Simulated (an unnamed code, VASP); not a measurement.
One calculation of InSb, two programs

Contents of INCAR:

```
SYSTEM = InSb
PREC     = Accurate       ! precision mode
ENCUT    = 500            ! plane-wave cutoff, eV
EDIFF    = 1E-7           ! SCF threshold, eV
ISMEAR   = 0              ! smearing method
SIGMA    = 0.1            ! smearing width, eV
LREAL    = .FALSE.        ! projectors in reciprocal space
LASPH    = .TRUE.         ! aspherical terms in the spheres
NELM     = 120            ! most SCF steps
ALGO     = Normal         ! electronic algorithm
ISIF     = 3              ! what is computed and relaxed
LWAVE    = .FALSE.        ! write WAVECAR
LCHARG   = .FALSE.        ! write CHGCAR
IBRION   = 2              ! ionic algorithm
NSW      = 100            ! ionic steps
EDIFFG   = -0.002         ! ionic threshold
GGA_COMPAT= .FALSE.      
NELMIN   = 4
```

File KPOINTS:

```
Automatic mesh
0
G
  12 12 12
  0 0 0
```

File POSCAR:

```
InSb
1.0
    0.0000000000      3.2249616416      3.2249616416
    3.2249616416      0.0000000000      3.2249616416
    3.2249616416      3.2249616416      0.0000000000
In Sb
1 1
Direct
    0.0000000000      0.0000000000      0.0000000000
    0.7500000000      0.7500000000      0.7500000000
```

Input for the unnamed code:

```yaml
crystal:
  lattice:
    - [0.0, 3.2249616416, 3.2249616416]
    - [3.2249616416, 0.0, 3.2249616416]
    - [3.2249616416, 3.2249616416, 0.0]
  atoms:
    - { symbol: In, position: [0.0, 0.0, 0.0] }
    - { symbol: Sb, position: [0.75, 0.75, 0.75] }
basis:
  ecutwfc: 420
kpoints:
  mp_grid: { grid: [12, 12, 12] }
hamiltonian:
  xc: lda
  pseudopotentials: { kind: paw, paw: { folder: soft_1 } }
scf:
  occupations: { method: gaussian, width: 0.1 }
output:
  forces: true
  stress: true
  eigenvalues: true
relax:
  adjacent_minimum: "off"
  f_tol: 0.002
  max_steps: 80
  cell: { stress_tol: 0.02 }
```

Alike in both runs: task relaxation of cell and atoms; functional LDA; k mesh 12 × 12 × 12; occupations gaussian, width 0.1 eV; no spin polarisation.

|  | VASP | unnamed code |
| --- | --- | --- |
| version | VASP 6.6.1 | unnamed code |
| potentials or method | VASP PAW LDA potentials, release 64 (In_d, Sb), cutoff 500 eV | scalar-relativistic, plane waves, PAW |
| valence electrons in the cell | 18 | 28 |

```csv
,VASP,unnamed code,unnamed code less VASP
"gap on the k mesh at the Fermi level, each at its own relaxed structure (eV)",none,none,-
relaxed volume (Å³/atom),33.61,33.54,-0.067
relaxed cell length with the largest relative difference (Å),4.564,4.561,-0.0030
```

LDA's correlation is that of Perdew and Zunger in VASP and of Perdew and Wang (1992) in the unnamed code. A gap of «none» marks a metal or a gap that the smearing closes. VASP's potentials hold 18 valence electrons a cell and the unnamed code's 28, so a difference there can come from the potentials and not from the codes.

Neither program's run includes spin-orbit coupling.

How long it took:

- unnamed code: 5.6 s of wall time on 4 threads of an Arm Neoverse V1, started by `dft run input.yaml --threads 4 --pin off --max-ram 10240MiB --backend cpu --events-out ev --progress --plain --runs-dir out`.

Each run was timed once on a host shared with other jobs, which can slow it. The unnamed code's time covers its whole relaxation, of 2 steps. The unnamed code was a development build.
